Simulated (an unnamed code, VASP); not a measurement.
## Two plane-wave programs on WSe2

```
W Se
1.0
     3.18185    0.00000    0.00000
    -1.59092    2.87037    0.00000
     0.00000    0.00000   31.23778
W Se
1 2
Direct
  0.33496 0.66993 0.28811
  0.66585 0.33170 0.34205
  0.66585 0.33170 0.23418
```

Change from the starting cell: uniaxial_x strain -4.0%.

Alike in both runs: task single point; functional HSE06; k mesh 6 × 6 × 1; no spin polarisation.

```csv
,VASP,unnamed code
version,VASP 6.6.1,unnamed code
potentials or method,"VASP PAW PBE potentials, release 64 (W_sv, Se)","plane waves, PAW"
plane-wave cutoff (eV),520,420
occupations,"gaussian, width 0.01 eV",fixed
valence electrons in the cell,26,46
```

The unnamed code gave:

- gap on the k mesh at the Fermi level (eV): 2.13
- rms of the force components (eV/Å): 0.090

Problem. What did VASP give for the same quantities?

Solution. gap on the k mesh at the Fermi level (eV): 2.13; rms of the force components (eV/Å): 0.105.

Atom by atom the forces differ by 0.015 eV/Å (rms over components). VASP's potentials hold 26 valence electrons a cell and the unnamed code's 46, so a difference there can come from the potentials and not from the codes. The unnamed code's warnings: stress exchange threshold loose, stress scf threshold loose.

Spin-orbit coupling is off throughout.

How long it took:

- unnamed code: 66 s of wall time on 1 NVIDIA H100 GPU, with 2 threads of an AMD EPYC 7R13 (Zen 3).

Each time is that of a single run on a shared host, so it is rough. A time includes anything else that the run computed. The unnamed code was a development build. These times show the scale of the cost.
